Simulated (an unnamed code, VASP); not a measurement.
## Sr: VASP beside the unnamed code

```
Sr
1.0
     6.82751    0.00000    0.00000
    -3.41376    5.91280    0.00000
     0.00000    0.00000    4.18527
Sr
3
Direct
  0.00000 0.00000 0.00000
  0.33333 0.66667 0.50000
  0.66667 0.33333 0.50000
```

Alike in both runs: task relaxation of cell and atoms; functional LDA; k mesh 6 × 6 × 8; occupations fermi-dirac, width 0.1 eV; no spin polarisation.

|  | VASP | unnamed code |
| --- | --- | --- |
| version | VASP 6.6.1 | unnamed code |
| potentials or method | VASP PAW LDA potentials, release 64 (Sr_sv) | plane waves (420 eV) with PAW, scalar-relativistic |
| plane-wave cutoff (eV) | 600 | 420 |
| valence electrons in the cell | 30 | 30 |

|  | VASP | unnamed code | unnamed code less VASP |
| --- | --- | --- | --- |
| relaxed volume (Å³/atom) | 48.83 | 48.79 | -0.042 |
| relaxed length of the cell vector where the two differ most in proportion (Å) | 6.579 | 6.576 | -0.0027 |

The unnamed code warns that its potentials were made for another functional, while VASP's fit it. LDA's correlation is that of Perdew and Zunger in VASP and of Perdew and Wang (1992) in the unnamed code.

Time and hardware:

- unnamed code: 13 s of wall time on 2 threads of an Arm Neoverse V2.

Each run was timed once on a shared host, so it is rough. The unnamed code's time covers its whole relaxation, of 5 steps. The unnamed code was a development build.
